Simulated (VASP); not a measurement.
Runs of VASP 6.6.1 on ZnS. The structure is that of space group Fm-3m (No. 225), or close to it. The cells are those of the table. 

```tsv
cell	gap on the mesh (eV)	pressure (GPa)
a = 3.481 Å, angles 60.0°, 2 atoms	0.13	9.8
a = 3.430 Å, angles 60.0°, 2 atoms	(a)	16.6
a = 3.531 Å, angles 60.0°, 2 atoms	(b)	(c)
a = 3.323 Å, angles 60.0°, 2 atoms	0.04	35.8
a = 3.627 Å, angles 60.0°, 2 atoms	0.15	-3.2
a = 3.377 Å, angles 60.0°, 2 atoms	0.08	25.2
```

Alike in all rows: task single point; level r2SCAN; potentials or basis VASP PAW PBE potentials, release 64 (S, Zn); no spin polarisation; k mesh 12 × 12 × 12; cutoff (eV) 550; smearing gaussian 0.05 eV.

Question: Estimate the missing entries.

Answer: (a) 0.11; (b) 0.14; (c) 4.7.

Caveats: semilocal functionals underestimate gaps, and a narrow one can read as zero; the PAW data sets were made with another functional, which shifts forces and pressure a little; the cell stands under pressure (at least some runs); the smearing spreads over this small gap (at least some runs); the cell stands under tension (at least some runs).

A k mesh can miss the band edges.

Cost: 6 timed runs behind this (r2SCAN single point; inputs of 2 atoms) took 3.1 to 4.3 min of wall time each (median 3.9 min), on one MPI rank of Intel Xeon 8259CL. Launch command: `mpirun -np 1 vasp_std > vasp.out`. The hosts were shared, so the times are rough.
